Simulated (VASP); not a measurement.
# CaGaSnH (P3m1) in VASP: single point with LDA

Aim: the single point of CaGaSnH with LDA.

Program: VASP 6.6.1. These are calculated values, not measurements. Logs are shortened: lines on timing, memory, paths and dates and some standing lists are left out, and cuts for length are marked.

### 1 The cell of the first run

It takes space group P3m1 (No. 156, trigonal). The conventional cell has a = 4.385 Å, b = 4.385 Å, c = 4.968 Å, α = 90.00°, β = 90.00°, γ = 120.00°. Ca (site symmetry 3m) has 3 H at 2.54 Å and 3 Ga at 3.17 Å and 3 Sn at 3.37 Å within 3.4 Å. Ga (site symmetry 3m) has 1 H at 1.73 Å within 2.3 Å. Within 3.8 Å of Sn (site symmetry 3m) lie 3 Ga at 2.67 Å and 6 Ca at 3.37 to 3.74 Å and 6 H at 3.49 to 3.61 Å. Within 2.3 Å of H (site symmetry 3m) lie 1 Ga at 1.73 Å.

### 2 Single point, LDA

INCAR reads:

```
PREC     = Accurate       # precision mode
ENCUT    = 500            # plane-wave cutoff, eV
EDIFF    = 1E-6           # SCF threshold, eV
ISMEAR   = 0              # smearing method
SIGMA    = 0.1            # smearing width, eV
LREAL    = F              # projectors in reciprocal space
LASPH    = T              # aspherical terms in the spheres
NELM     = 120            # most SCF steps
ALGO     = Normal         # electronic algorithm
ISIF     = 2              # what is computed and relaxed
LWAVE    = F              # write WAVECAR
LCHARG   = F              # write CHGCAR
NBANDS   = 27             # bands
GGA_COMPAT= F
```

KPOINTS reads:

```
Automatic mesh
0
Gamma
  6 6 4
```

POSCAR reads:

```
CaGaSnH
1.0
    4.3851980078      0.0000000000      0.0000000000
   -2.1925990039      3.7976928754      0.0000000000
    0.0000000000      0.0000000000      4.9679000000
Ca Ga Sn H
1 1 1 1
Direct
    0.3333333333      0.6666666667      0.0000000000
    0.0000000000      0.0000000000      0.6164000000
    0.6666666667      0.3333333333      0.4465000000
    0.0000000000      0.0000000000      0.9640000000
```

Potentials or basis: VASP PAW LDA potentials, release 64 (Ca_sv, Ga_d, Sn_d, H).

Run with:

```
cat potpaw_LDA.64/Ca_sv/POTCAR potpaw_LDA.64/Ga_d/POTCAR potpaw_LDA.64/Sn_d/POTCAR potpaw_LDA.64/H/POTCAR > POTCAR
mpirun -np 1 vasp_std > vasp.out
```

OUTCAR:

```text
PREC = Accurate
   ENCUT = 500
   EDIFF = 1E-6
   ISMEAR = 0
   LREAL = F
   LASPH = T
   NELM = 120
   ISIF = 2

 ion  position               nearest neighbor table
   1  0.333  0.667  0.000-   3 3.37   3 3.37   3 3.37
   2  0.000  0.000  0.616-   4 1.73   3 2.67   3 2.67   3 2.67
   3  0.667  0.333  0.447-   2 2.67   2 2.67   2 2.67   1 3.37   1 3.37   1 3.37
   4  0.000  0.000  0.964-   2 1.73

  LATTYP: Found a hexagonal cell.
 ALAT       =     4.3851980078
 C/A-ratio  =     1.1328792887

  Lattice vectors:

 A1 = (   4.3851980078,   0.0000000000,   0.0000000000)
 A2 = (  -2.1925990039,   3.7976928754,   0.0000000000)
 A3 = (   0.0000000000,   0.0000000000,   4.9679000000)

Analysis of symmetry for initial positions (statically):
=====================================================================
 Subroutine PRICEL returns:
 Original cell was already a primitive cell.

 Routine SETGRP: Setting up the symmetry group for a
 hexagonal supercell.

 Subroutine GETGRP returns: Found  6 space group operations
 (whereof  6 operations were pure point group operations)
 out of a pool of 24 trial point group operations.

The static configuration has the point symmetry C_3v.

Analysis of symmetry for dynamics (positions and initial velocities):
=====================================================================
 Subroutine PRICEL returns:
 Original cell was already a primitive cell.

 Routine SETGRP: Setting up the symmetry group for a
 hexagonal supercell.

 Subroutine GETGRP returns: Found  6 space group operations
 (whereof  6 operations were pure point group operations)
 out of a pool of 24 trial point group operations.

The dynamic configuration has the point symmetry C_3v.

 Subroutine INISYM returns: Found  6 space group operations
 (whereof  6 operations are pure point group operations),
 and found     1 'primitive' translations

----------------------------------------------------------------------------------------

                                     Primitive cell

  volume of cell :      82.7336

  direct lattice vectors                    reciprocal lattice vectors
     4.385198008  0.000000000  0.000000000     0.228039874  0.131658882  0.000000000
    -2.192599004  3.797692875  0.000000000     0.000000000  0.263317765  0.000000000
     0.000000000  0.000000000  4.967900000     0.000000000  0.000000000  0.201292297

  length of vectors
     4.385198008  4.385198008  4.967900000     0.263317765  0.263317765  0.201292297

  position of ions in fractional coordinates (direct lattice)
     0.333333333  0.666666667  0.000000000
     0.000000000  0.000000000  0.616400000
     0.666666667  0.333333333  0.446500000
     0.000000000  0.000000000  0.964000000

  ion indices of the primitive-cell ions
   primitive index   ion index
                 1           1
                 2           2
                 3           3
                 4           4

----------------------------------------------------------------------------------------

 KPOINTS: Automatic mesh

Automatic generation of k-mesh.
 Grid dimensions read from file:
 generate k-points for:    6    6    4

 Generating k-lattice:

  Cartesian coordinates                     Fractional coordinates (reciprocal lattice)
     0.038006646  0.021943147  0.000000000     0.166666667  0.000000000  0.000000000
     0.000000000  0.043886294  0.000000000     0.000000000  0.166666667  0.000000000
     0.000000000  0.000000000  0.050323074     0.000000000  0.000000000  0.250000000

  Length of vectors
     0.043886294  0.043886294  0.050323074

  Shift w.r.t. Gamma in fractional coordinates (k-lattice)
     0.000000000  0.000000000  0.000000000

 Subroutine IBZKPT returns following result:
 ===========================================

 Found     24 irreducible k-points:

 Following reciprocal coordinates:
            Coordinates               Weight
  0.000000  0.000000  0.000000      1.000000
  0.166667 -0.000000  0.000000      6.000000
  0.333333  0.000000  0.000000      6.000000
  0.500000  0.000000  0.000000      3.000000
  0.166667  0.166667  0.000000      6.000000
  0.333333  0.166667  0.000000     12.000000
[... 16 lines left out ...]
  0.333333  0.166667  0.500000     12.000000
  0.333333  0.333333  0.500000      2.000000
   k-points           NKPTS =     24   k-points in BZ     NKDIM =     24   number of bands    NBANDS=     27
   number of dos      NEDOS =    301   number of ions     NIONS =      4
   total plane-waves  NPLWV =  36864
   dimension x,y,z NGX =    32 NGY =   32 NGZ =   36
   dimension x,y,z NGXF=    64 NGYF=   64 NGZF=   72
   ions per type =               1   1   1   1
   NGX,Y,Z   is equivalent  to a cutoff of  12.13, 12.13, 12.05 a.u.
   NGXF,Y,Z  is equivalent  to a cutoff of  24.26, 24.26, 24.09 a.u.
 SYSTEM =  unknown system
   PREC   = accura    normal or accurate (medium, high low for compatibility)
   ISTART =      0    job   : 0-new  1-cont  2-samecut
   ICHARG =      2    charge: 1-file 2-atom 10-const
   ISPIN  =      1    spin polarized calculation?
   LNONCOLLINEAR =      F non collinear calculations
   LSORBIT =      F    spin-orbit coupling
   LASPH  =      T    aspherical Exc in radial PAW
   ENCUT  =  500.0 eV  36.75 Ry    6.06 a.u.   8.00  8.00  9.06*2*pi/ulx,y,z
   NELM   =    120;   NELMIN=  2; NELMDL= -5     # of ELM steps
   EDIFF  = 0.1E-05   stopping-criterion for ELM
   LREAL  =      F    real-space projection
   EDIFFG = 0.1E-04   stopping-criterion for IOM
   NSW    =      0    number of steps for IOM
   IBRION =     -1    ionic relax: 0-MD 1-quasi-New 2-CG
   NFREE  =      0    steps in history (QN), initial steepest desc. (CG)
   ISIF   =      2    stress and relaxation
   ISYM   =      2    0-nonsym 1-usesym 2-fastsym
   POTIM  = 0.5000    time-step for ionic-motion
   TEBEG  =    0.0;   TEEND  =   0.0 temperature during run
   PSTRESS=    0.0 pullay stress
   NELECT =      38.0000    total number of electrons
   NUPDOWN=      -1.0000    fix difference up-down
   EMIN   =  10.00;   EMAX   =-10.00  energy-range for DOS
   EFERMI =   0.00;   METHOD = LEGACY
   ISMEAR =     0;   SIGMA  =   0.10  broadening in eV -4-tet -1-fermi 0-gaus
   EFERMI_NEDOS =   21; number of points for ismear=-14 and -15
   IALGO  =     38    algorithm
   IMIX   =      4    mixing-type and parameters
     AMIX     =   0.40;   BMIX     =  1.00
     AMIX_MAG =   1.60;   BMIX_MAG =  1.00
  volume/ion in A,a.u.               =      20.68       139.58
  Fermi-wavevector in a.u.,A,eV,Ry     =   1.263113  2.386937 21.707462  1.595453
  Thomas-Fermi vector in A             =   2.396486
   LORBIT       =      0    0 simple, 1 ext, 2 COOP (PROOUT), +10 PAW based schemes
   GGA     = CA    functional components
   LHFCALC =     F    Hartree Fock is set to
   AEXX    =    0.0000 exact exchange contribution
   IVDW    =     0    specifies the selected vdW correction
   LEPSILON=     F    determine dielectric tensor
   LRPA    =     F    only Hartree local field effects (RPA)
 non-spin polarized calculation
 Gauss-broadening in eV      SIGMA  =   0.10
  energy-cutoff  :      500.00
  volume of cell :       82.73
 maximum number of plane-waves:      2124
   NGX = 15   NGY = 15   NGZ = 19

 number of electron      38.0000009 magnetization

 Free energy of the ion-electron system (eV)
  ---------------------------------------------------
  ext. energy  EPLUGINS =         0.00000000
  ---------------------------------------------------
  free energy    TOTEN  =       -15.52397004 eV

  energy without entropy =      -15.52320088  energy(sigma->0) =      -15.52358546

 E-fermi :   5.0932     XC(G=0):  -9.9122

 val. band max:        5.0069005671   @ k =   0.0000   0.0000   0.5000
 cond. band min:       5.1821094098   @ k =   0.3333   0.3333   0.0000
 fundamental gap:      0.1752088427
 Fermi energy:         5.0932204131

 k-point     1 :       0.0000    0.0000    0.0000
  band No.  band energies     occupation
      1     -36.4463      2.00000
      2     -17.7916      2.00000
      3     -17.7173      2.00000
      4     -17.7173      2.00000
      5     -16.2156      2.00000
      6     -16.2156      2.00000
[... 19 lines left out ...]
     26       8.4482      0.00000
     27       8.4482      0.00000

 k-point     2 :       0.1667   -0.0000    0.0000
  band No.  band energies     occupation
      1     -36.4458      2.00000
      2     -17.7913      2.00000
      3     -17.7284      2.00000
      4     -17.7196      2.00000
      5     -16.2165      2.00000
      6     -16.2132      2.00000
[... 19 lines left out ...]
     26       9.2008      0.00000
     27       9.6095      0.00000

 k-point     3 :       0.3333    0.0000    0.0000
  band No.  band energies     occupation
      1     -36.4446      2.00000
      2     -17.7905      2.00000
      3     -17.7503      2.00000
      4     -17.7241      2.00000
      5     -16.2185      2.00000
      6     -16.2085      2.00000
[... 19 lines left out ...]
     26       9.7533      0.00000
     27      10.4068      0.00000

 k-point     4 :       0.5000    0.0000    0.0000
  band No.  band energies     occupation
      1     -36.4440      2.00000
      2     -17.7900      2.00000
      3     -17.7612      2.00000
      4     -17.7264      2.00000
      5     -16.2197      2.00000
      6     -16.2061      2.00000
[... 19 lines left out ...]
     26      10.0929      0.00000
     27      11.2505      0.00000
[... 516 lines left out ...]
      4     -17.7258      2.00000
      5     -16.2172      2.00000
      6     -16.2106      2.00000
[... 19 lines left out ...]
     26       9.1510      0.00000
     27       9.8816      0.00000

 k-point    23 :       0.3333    0.1667    0.5000
  band No.  band energies     occupation
      1     -36.4439      2.00000
      2     -17.7948      2.00000
      3     -17.7548      2.00000
      4     -17.7328      2.00000
      5     -16.2166      2.00000
      6     -16.2078      2.00000
[... 19 lines left out ...]
     26       9.3136      0.00000
     27      10.3738      0.00000

 k-point    24 :       0.3333    0.3333    0.5000
  band No.  band energies     occupation
      1     -36.4436      2.00000
      2     -17.7941      2.00000
      3     -17.7524      2.00000
      4     -17.7418      2.00000
      5     -16.2132      2.00000
      6     -16.2097      2.00000
[... 19 lines left out ...]
     26      10.3989      0.00000
     27      11.4191      0.00000

------------------------ aborting loop because EDIFF is reached ----------------------------------------

  FORCE on cell =-STRESS in cart. coord.  units (eV):
  Direction    XX          YY          ZZ          XY          YZ          ZX
  --------------------------------------------------------------------------------------
  -------------------------------------------------------------------------------------
  Total       -2.2274052     -2.2274052     -1.9717615      0.0000000     -0.0000000      0.0000000
  in kB      -43.1348133    -43.1348133    -38.1841447      0.0000000     -0.0000000      0.0000000
  external PRESSURE =     -41.4845904 kB  Pullay stress =       0.0000000 kB

 VOLUME and BASIS-vectors are now :
 -----------------------------------------------------------------------------
  energy-cutoff  :      500.00
  volume of cell :       82.73
      direct lattice vectors                 reciprocal lattice vectors
     4.385198008  0.000000000  0.000000000     0.228039874  0.131658882  0.000000000
    -2.192599004  3.797692875  0.000000000     0.000000000  0.263317765  0.000000000
     0.000000000  0.000000000  4.967900000     0.000000000  0.000000000  0.201292297

 POSITION                                       TOTAL-FORCE (eV/Angst)
 -----------------------------------------------------------------------------------
     -0.00000      2.53180      0.00000         0.000000      0.000000     -0.054612
      0.00000      0.00000      3.06221        -0.000000     -0.000000     -0.004019
      2.19260      1.26590      2.21817         0.000000     -0.000000      0.108509
      0.00000      0.00000      4.78906        -0.000000     -0.000000     -0.049878
 -----------------------------------------------------------------------------------
    total drift:                                0.000000     -0.000000      0.000921

  FREE ENERGIE OF THE ION-ELECTRON SYSTEM (eV)
  ---------------------------------------------------
  free  energy   TOTEN  =       -15.5239700410 eV

  energy  without entropy=      -15.5232008756  energy(sigma->0) =      -15.52358546
```

It took 30 s on 1 thread of Intel Xeon 8481C, shared host; peak memory 0.2 GiB.

Results:

- Free energy: -15.5240 eV
- Pressure: -4.1 GPa
- Largest force: 0.109 eV/Å
- Band gap on the k mesh: 0.18 eV (least direct gap 0.61 eV)

Forces on the atoms (eV/Å):
```
Ca   0.000  0.000 -0.055
Ga   0.000  0.000 -0.004
Sn   0.000  0.000  0.109
H    0.000  0.000 -0.050
```

Caveat: the cell stands under tension; spin-orbit coupling is left out, which moves the levels of the heavy elements.
